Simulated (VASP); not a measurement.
# Pt (P-3m1) in VASP: further runs

The runs below take Pt through single point, with PBE.

All numbers are computed with VASP 6.6.1; they aren't measurements. Logs are shortened: lines on timing, memory, paths and dates and some standing lists are left out, and cuts for length are marked.

### Step 1. The cell of the first run

The structure is trigonal, space group P-3m1 (No. 164). The conventional cell has a = 2.769 Å, b = 2.769 Å, c = 15.065 Å, α = 90.00°, β = 90.00°, γ = 120.00°. Within 3.6 Å of Pt (site symmetry 3m) lie 9 Pt at 2.77 Å. Pt (site symmetry 3m) has 12 Pt at 2.77 Å within 3.6 Å. Within 3.6 Å of Pt (site symmetry 3m) lie 12 Pt at 2.77 Å.

### Step 2. Single point, PBE (the distance across one plane changed)

File INCAR:

```
SYSTEM = Pt
  PREC = Accurate
  ENCUT = 520
  EDIFF = 1E-7
  ISMEAR = 0
  SIGMA = 0.15
  LREAL = .FALSE.
  LASPH = .TRUE.
  NELM = 100
  ALGO = Fast
  ISIF = 2
  LWAVE = .FALSE.
  LCHARG = .FALSE.
  GGA = PE
  NBANDS = 39
```

File KPOINTS:

```
Automatic mesh
0
G
  19 19 4
  0 0 0
```

File POSCAR:

```
Pt
1.0
    1.9579000000     -1.9579000000      0.0000000000
    1.9579000000      0.0000000000     -1.9579000000
    8.6976254038      8.6976254038      8.6976254038
Pt
6
Direct
    0.6666666667      0.6666666667      0.0750207989
    0.0000000000      0.0000000000      0.8253788599
    0.3333333333      0.3333333333      0.2250924111
    0.6666666667      0.6666666667      0.5252356355
    0.0000000000      0.0000000000      0.3751640233
    0.3333333333      0.3333333333      0.6753072477
```

Potentials or basis: VASP PAW PBE potentials, release 64 (Pt).

The run is started by

```console
$ cat potpaw_PBE.64/Pt/POTCAR > POTCAR
$ mpirun -np 1 vasp_std > vasp.out
```

OUTCAR:

```text
SYSTEM = Pt
   PREC = Accurate
   ENCUT = 520
   EDIFF = 1E-7
   ISMEAR = 0
   LREAL = .FALSE.
   LASPH = .TRUE.
   NELM = 100
   ISIF = 2
   GGA = PE

 ion  position               nearest neighbor table
   1  0.667  0.667  0.075-   3 2.77   3 2.77   3 2.77
   2  0.000  0.000  0.825-   6 2.77   6 2.77   6 2.77
   3  0.333  0.333  0.225-   5 2.77   1 2.77   1 2.77   5 2.77   5 2.77   1 2.77
   4  0.667  0.667  0.525-   6 2.77   6 2.77   5 2.77   5 2.77   5 2.77   6 2.77
   5  0.000  0.000  0.375-   3 2.77   4 2.77   4 2.77   4 2.77   3 2.77   3 2.77
   6  0.333  0.333  0.675-   4 2.77   4 2.77   2 2.77   2 2.77   2 2.77   4 2.77

  LATTYP: Found a hexagonal cell.
 ALAT       =     2.7688887338
 C/A-ratio  =     5.4407130633

  Lattice vectors:

 A1 = (  -1.9579000000,   0.0000000000,   1.9579000000)
 A2 = (   1.9579000000,  -1.9579000000,   0.0000000000)
 A3 = (   8.6976254038,   8.6976254038,   8.6976254038)

Analysis of symmetry for initial positions (statically):
=====================================================================
 Subroutine PRICEL returns:
 Original cell was already a primitive cell.

 Routine SETGRP: Setting up the symmetry group for a
 hexagonal supercell.

 Subroutine GETGRP returns: Found 12 space group operations
 (whereof  6 operations were pure point group operations)
 out of a pool of 24 trial point group operations.

The static configuration has the point symmetry C_3v.
 The point group associated with its full space group is D_3d.

Analysis of symmetry for dynamics (positions and initial velocities):
=====================================================================
 Subroutine PRICEL returns:
 Original cell was already a primitive cell.

 Routine SETGRP: Setting up the symmetry group for a
 hexagonal supercell.

 Subroutine GETGRP returns: Found 12 space group operations
 (whereof  6 operations were pure point group operations)
 out of a pool of 24 trial point group operations.

The dynamic configuration has the point symmetry C_3v.
 The point group associated with its full space group is D_3d.

 Subroutine INISYM returns: Found 12 space group operations
 (whereof  6 operations are pure point group operations),
 and found     1 'primitive' translations

----------------------------------------------------------------------------------------

                                     Primitive cell

  volume of cell :     100.0237

  direct lattice vectors                    reciprocal lattice vectors
     1.957900000 -1.957900000  0.000000000     0.170250438 -0.340500877  0.170250438
     1.957900000  0.000000000 -1.957900000     0.170250438  0.170250438 -0.340500877
     8.697625404  8.697625404  8.697625404     0.038324637  0.038324637  0.038324637

  length of vectors
     2.768888734  2.768888734 15.064729105     0.417026703  0.417026703  0.066380218

  position of ions in fractional coordinates (direct lattice)
     0.666666667  0.666666667  0.075020799
     0.000000000  0.000000000  0.825378860
     0.333333333  0.333333333  0.225092411
     0.666666667  0.666666667  0.525235636
     0.000000000  0.000000000  0.375164023
     0.333333333  0.333333333  0.675307248

  ion indices of the primitive-cell ions
   primitive index   ion index
                 1           1
                 2           2
                 3           3
                 4           4
                 5           5
                 6           6

----------------------------------------------------------------------------------------

 KPOINTS: Automatic mesh

Automatic generation of k-mesh.
 Grid dimensions read from file:
 generate k-points for:   19   19    4

 Generating k-lattice:

  Cartesian coordinates                     Fractional coordinates (reciprocal lattice)
     0.008960549 -0.017921099  0.008960549     0.052631579  0.000000000  0.000000000
     0.008960549  0.008960549 -0.017921099     0.000000000  0.052631579  0.000000000
     0.009581159  0.009581159  0.009581159     0.000000000  0.000000000  0.250000000

  Length of vectors
     0.021948774  0.021948774  0.016595054

  Shift w.r.t. Gamma in fractional coordinates (k-lattice)
     0.000000000  0.000000000  0.000000000

 Subroutine IBZKPT returns following result:
 ===========================================

 Found    150 irreducible k-points:

 Following reciprocal coordinates:
            Coordinates               Weight
  0.000000  0.000000  0.000000      1.000000
  0.052632  0.000000  0.000000      6.000000
  0.105263  0.000000  0.000000      6.000000
  0.157895  0.000000  0.000000      6.000000
  0.210526  0.000000  0.000000      6.000000
  0.263158  0.000000  0.000000      6.000000
[... 16 lines left out ...]
  0.368421  0.105263  0.000000     12.000000
  0.421053  0.105263 -0.000000     12.000000
 [... further k-points ...]
   k-points           NKPTS =    150   k-points in BZ     NKDIM =    150   number of bands    NBANDS=     39
   number of dos      NEDOS =    301   number of ions     NIONS =      6
   total plane-waves  NPLWV =  64512
   dimension x,y,z NGX =    24 NGY =   24 NGZ =  112
   dimension x,y,z NGXF=    48 NGYF=   48 NGZF=  224
   ions per type =               6
   NGX,Y,Z   is equivalent  to a cutoff of  14.41, 14.41, 12.36 a.u.
   NGXF,Y,Z  is equivalent  to a cutoff of  28.82, 28.82, 24.72 a.u.
 SYSTEM =  Pt
   PREC   = accura    normal or accurate (medium, high low for compatibility)
   ISTART =      0    job   : 0-new  1-cont  2-samecut
   ICHARG =      2    charge: 1-file 2-atom 10-const
   ISPIN  =      1    spin polarized calculation?
   LNONCOLLINEAR =      F non collinear calculations
   LSORBIT =      F    spin-orbit coupling
   LASPH  =      T    aspherical Exc in radial PAW
   ENCUT  =  520.0 eV  38.22 Ry    6.18 a.u.   5.15  5.15 28.01*2*pi/ulx,y,z
   NELM   =    100;   NELMIN=  2; NELMDL= -5     # of ELM steps
   EDIFF  = 0.1E-06   stopping-criterion for ELM
   LREAL  =      F    real-space projection
   EDIFFG = 0.1E-05   stopping-criterion for IOM
   NSW    =      0    number of steps for IOM
   IBRION =     -1    ionic relax: 0-MD 1-quasi-New 2-CG
   NFREE  =      0    steps in history (QN), initial steepest desc. (CG)
   ISIF   =      2    stress and relaxation
   ISYM   =      2    0-nonsym 1-usesym 2-fastsym
   POTIM  = 0.5000    time-step for ionic-motion
   TEBEG  =    0.0;   TEEND  =   0.0 temperature during run
   PSTRESS=    0.0 pullay stress
   NELECT =      60.0000    total number of electrons
   NUPDOWN=      -1.0000    fix difference up-down
   EMIN   =  10.00;   EMAX   =-10.00  energy-range for DOS
   EFERMI =   0.00;   METHOD = LEGACY
   ISMEAR =     0;   SIGMA  =   0.15  broadening in eV -4-tet -1-fermi 0-gaus
   EFERMI_NEDOS =   21; number of points for ismear=-14 and -15
   IALGO  =     68    algorithm
   IMIX   =      4    mixing-type and parameters
     AMIX     =   0.40;   BMIX     =  1.00
     AMIX_MAG =   1.60;   BMIX_MAG =  1.00
  volume/ion in A,a.u.               =      16.67       112.50
  Fermi-wavevector in a.u.,A,eV,Ry     =   1.380673  2.609094 25.936225  1.906259
  Thomas-Fermi vector in A             =   2.505529
   LORBIT       =      0    0 simple, 1 ext, 2 COOP (PROOUT), +10 PAW based schemes
   GGA     = PE    functional components
   LHFCALC =     F    Hartree Fock is set to
   AEXX    =    0.0000 exact exchange contribution
   IVDW    =     0    specifies the selected vdW correction
   LEPSILON=     F    determine dielectric tensor
   LRPA    =     F    only Hartree local field effects (RPA)
 non-spin polarized calculation
 RMM-DIIS sequential band-by-band and
 Gauss-broadening in eV      SIGMA  =   0.15
  energy-cutoff  :      520.00
  volume of cell :      100.02
 maximum number of plane-waves:      2714
 NGX is ok and might be reduce to    24

 number of electron      60.0000004 magnetization

 Free energy of the ion-electron system (eV)
  ---------------------------------------------------
  ext. energy  EPLUGINS =         0.00000000
  ---------------------------------------------------
  free energy    TOTEN  =       -35.55895505 eV

  energy without entropy =      -35.41987991  energy(sigma->0) =      -35.48941748

 E-fermi :   9.5542     XC(G=0): -12.7235

 val. band max:        9.5515273749   @ k =   0.4737   0.0526   0.0000
 cond. band min:       9.5553194044   @ k =   0.3684   0.1579   0.5000
 fundamental gap:      0.0037920296
 Fermi energy:         9.5542387812

 k-point     1 :       0.0000    0.0000    0.0000
  band No.  band energies     occupation
      1      -0.4439      2.00000
      2       0.3326      2.00000
      3       1.2194      2.00000
      4       2.0357      2.00000
      5       2.3942      2.00000
      6       2.4336      2.00000
[... 31 lines left out ...]
     38      17.2968      0.00000
     39      18.7759      0.00000

 k-point     2 :       0.0526    0.0000    0.0000
  band No.  band energies     occupation
      1      -0.3450      2.00000
      2       0.4289      2.00000
      3       1.3157      2.00000
      4       2.1317      2.00000
      5       2.4906      2.00000
      6       2.5280      2.00000
[... 31 lines left out ...]
     38      17.3208      0.00000
     39      18.7896      0.00000

 k-point     3 :       0.1053    0.0000    0.0000
  band No.  band energies     occupation
      1      -0.0553      2.00000
      2       0.7086      2.00000
      3       1.5926      2.00000
      4       2.4058      2.00000
      5       2.7665      2.00000
      6       2.7980      2.00000
[... 31 lines left out ...]
     38      17.4079      0.00000
     39      18.8326      0.00000

 k-point     4 :       0.1579    0.0000    0.0000
  band No.  band energies     occupation
      1       0.4022      2.00000
      2       1.1404      2.00000
      3       2.0075      2.00000
      4       2.8030      2.00000
      5       3.1751      2.00000
      6       3.1934      2.00000
[... 31 lines left out ...]
     38      17.5954      0.00000
     39      18.9178      0.00000
[... 754 lines left out ...]
     38      18.5516      0.00000
     39      19.3890      0.00000

 k-point    23 :       0.3684    0.1053    0.0000
  band No.  band energies     occupation
      1       2.3665      2.00000
      2       2.7868      2.00000
      3       3.1458      2.00000
      4       3.5097      2.00000
      5       3.7646      2.00000
      6       3.9456      2.00000
[... 31 lines left out ...]
     38      18.7639      0.00000
     39      18.9502      0.00000

 k-point    24 :       0.4211    0.1053   -0.0000
  band No.  band energies     occupation
      1       2.6080      2.00000
      2       3.0117      2.00000
      3       3.1205      2.00000
      4       3.3971      2.00000
      5       3.5335      2.00000
      6       3.8492      2.00000
[... 31 lines left out ...]
     38      17.1811      0.00000
     39      18.1581      0.00000

 [... further k-points ...]

------------------------ aborting loop because EDIFF is reached ----------------------------------------

  FORCE on cell =-STRESS in cart. coord.  units (eV):
  Direction    XX          YY          ZZ          XY          YZ          ZX
  --------------------------------------------------------------------------------------
  -------------------------------------------------------------------------------------
  Total        2.4212651      2.4212651      2.4212651      0.6045638      0.6045638      0.6045638
  in kB       38.7837639     38.7837639     38.7837639      9.6838874      9.6838874      9.6838874
  external PRESSURE =      38.7837639 kB  Pullay stress =       0.0000000 kB

 VOLUME and BASIS-vectors are now :
 -----------------------------------------------------------------------------
  energy-cutoff  :      520.00
  volume of cell :      100.02
      direct lattice vectors                 reciprocal lattice vectors
     1.957900000 -1.957900000  0.000000000     0.170250438 -0.340500877  0.170250438
     1.957900000  0.000000000 -1.957900000     0.170250438  0.170250438 -0.340500877
     8.697625404  8.697625404  8.697625404     0.038324637  0.038324637  0.038324637

 POSITION                                       TOTAL-FORCE (eV/Angst)
 -----------------------------------------------------------------------------------
      3.26304     -0.65276     -0.65276        -0.505110     -0.505110     -0.505110
      7.17884      7.17884      7.17884         0.505110      0.505110      0.505110
      3.26304      1.30514      1.30514         0.104433      0.104433      0.104433
      7.17884      3.26304      3.26304         0.003540      0.003540      0.003540
      3.26304      3.26304      3.26304        -0.003540     -0.003540     -0.003540
      7.17884      5.22094      5.22094        -0.104433     -0.104433     -0.104433
 -----------------------------------------------------------------------------------
    total drift:                               -0.000006     -0.000006     -0.000006

  FREE ENERGIE OF THE ION-ELECTRON SYSTEM (eV)
  ---------------------------------------------------
  free  energy   TOTEN  =       -35.5589550471 eV

  energy  without entropy=      -35.4198799090  energy(sigma->0) =      -35.48941748
```

Wall time 5.5 min (1 thread of Intel Xeon 6975P-C (Granite Rapids), shared host); peak memory 0.53 GiB.

Results:

```
Free energy            : -35.5590 eV
Pressure               : 3.9 GPa
Largest force          : 0.875 eV/Å
Band gap on the k mesh : zero (bands 30 and 31 overlap by 1.58 eV)
```

Forces in eV/Å, atoms in the order of the input:
```
Pt  -0.505 -0.505 -0.505
Pt   0.505  0.505  0.505
Pt   0.104  0.104  0.104
Pt   0.004  0.004  0.004
Pt  -0.004 -0.004 -0.004
Pt  -0.104 -0.104 -0.104
```

Caveat: the cell differs from its parent crystal (the distance across one plane changed); the cell stands under pressure; spin-orbit coupling is left out, which moves the levels of the heavy elements.

### Step 3. Single point, PBE (the distance across one plane changed)

File INCAR:

```
SYSTEM = Pt
ALGO = Fast ; EDIFF = 1E-6
ENCUT = 520 ; GGA = PE
ISIF = 2 ; ISMEAR = 0
LASPH = .TRUE. ; LCHARG = .FALSE.
LREAL = .FALSE. ; LWAVE = .FALSE.
NBANDS = 39 ; NELM = 60
PREC = Accurate ; SIGMA = 0.15
```

File KPOINTS:

```
k-points
0
G
  19 19 4
  0 0 0
```

File POSCAR:

```
Pt
1.0
    1.9579000000     -1.9579000000      0.0000000000
    1.9579000000      0.0000000000     -1.9579000000
    8.9863005384      8.9863005384      8.9863005384
Pt
6
Direct
    0.6666666667      0.6666666667      0.0726108373
    0.0000000000      0.0000000000      0.7988644614
    0.3333333333      0.3333333333      0.2178615622
    0.6666666667      0.6666666667      0.5083630118
    0.0000000000      0.0000000000      0.3631122870
    0.3333333333      0.3333333333      0.6536137366
```

Potentials or basis: VASP PAW PBE potentials, release 64 (Pt).

The run is started by

```console
$ cat potpaw_PBE.64/Pt/POTCAR > POTCAR
$ mpirun -np 1 vasp_std > vasp.out
```

Wall time 5.3 min (1 thread of Intel Xeon 6975P-C (Granite Rapids), shared host); peak memory 0.54 GiB.

It converged, with:

* Free energy: -35.4499 eV
* Pressure: 3.9 GPa
* Largest force: 0.695 eV/Å
* Band gap on the k mesh: zero (bands 30 and 31 overlap by 1.52 eV)

Forces on the atoms (eV/Å):
```
Pt  -0.401 -0.401 -0.401
Pt   0.401  0.401  0.401
Pt   0.111  0.111  0.111
Pt  -0.004 -0.004 -0.004
Pt   0.004  0.004  0.004
Pt  -0.111 -0.111 -0.111
```

Stress tensor (GPa, compression positive):
```
3.89 1.46 1.46
1.46 3.89 1.46
1.46 1.46 3.89
```

Levels at points of the mesh, in eV from the Fermi level:
```tsv
k point	band 27	band 28	band 29	band 30	band 31	band 32	band 33	band 34	band 35	band 36
(0.00, 0.00, 0.00)	-1.59	-1.29	-1.29	-0.77	-0.77	-0.23	-0.23	-0.18	0.02	0.02
(0.00, 0.00, 0.50)	-1.59	-1.29	-1.29	-0.80	-0.78	-0.78	-0.22	-0.22	0.02	0.02
```

Caveat: the cell differs from its parent crystal (the distance across one plane changed); the cell stands under pressure; spin-orbit coupling is left out, which moves the levels of the heavy elements.
